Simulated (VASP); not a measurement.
Set up this calculation in VASP 6.6.1, as the native input.

```
Task                   : single point
Functional             : r2SCAN
Potentials or basis    : VASP PAW PBE potentials, release 64 (K_sv, F)
Cutoff                 : 660 eV
k mesh                 : 6 × 6 × 6
Occupations            : gaussian, width 0.01 eV
Spin                   : no spin polarisation
Dipole correction      : no
Further INCAR settings : ALGO = Normal; EDIFF = 1e-06; NBANDS = 15
```

KF:

```xyz
2
Lattice="0.0000 2.6719 2.6719 2.6719 0.0000 2.6719 2.6719 2.6719 0.0000" Properties=species:S:1:pos:R:3 pbc="T T T"
K     0.0000    0.0000    0.0000
F     2.6719    2.6719    2.6719
```

One way to write it, as run:

POSCAR

```
KF
1.0
    0.0000000000      2.6718500000      2.6718500000
    2.6718500000      0.0000000000      2.6718500000
    2.6718500000      2.6718500000      0.0000000000
K F
1 1
Direct
    0.0000000000      0.0000000000      0.0000000000
    0.5000000000      0.5000000000      0.5000000000
```

INCAR.step1

```
SYSTEM = KF
ALGO = Normal ; EDIFF = 1E-5
ENCUT = 660 ; GGA = PE
GGA_COMPAT = .FALSE. ; ISMEAR = 0
LASPH = .TRUE. ; LCHARG = .FALSE.
LREAL = .FALSE. ; LWAVE = .TRUE.
NBANDS = 15 ; NELM = 120
PREC = Accurate ; SIGMA = 0.01
```

INCAR.step2

```
SYSTEM = KF
ALGO = Normal ; EDIFF = 1E-6
ENCUT = 660 ; GGA_COMPAT = .FALSE.
ISIF = 2 ; ISMEAR = 0
ISTART = 1 ; LASPH = .TRUE.
LCHARG = .TRUE. ; LELF = .TRUE.
LMIXTAU = .TRUE. ; LREAL = .FALSE.
LVHAR = .TRUE. ; LWAVE = .FALSE.
METAGGA = R2SCAN ; NBANDS = 15
NELM = 120 ; PREC = Accurate
SIGMA = 0.01
```

KPOINTS

```
k-points
0
G
  6 6 6
  0 0 0
```

Potentials or basis: VASP PAW PBE potentials, release 64 (K_sv, F).

Command:

```console
$ cat potpaw_PBE.64/K_sv/POTCAR potpaw_PBE.64/F/POTCAR > POTCAR
$ cp INCAR.step1 INCAR
$ mpirun -np 1 vasp_std > vasp.out
$ cp INCAR.step2 INCAR
$ mpirun -np 1 vasp_std > vasp.out
```

It gave:

The pressure is -0.6 GPa and the band gap on the k mesh is 6.83 eV.

Caveat: the PAW data sets were made with another functional, which shifts forces and pressure a little.

It took 57 s on 1 thread of Intel Xeon 8481C, with other jobs on the host, peak memory 0.19 GiB.
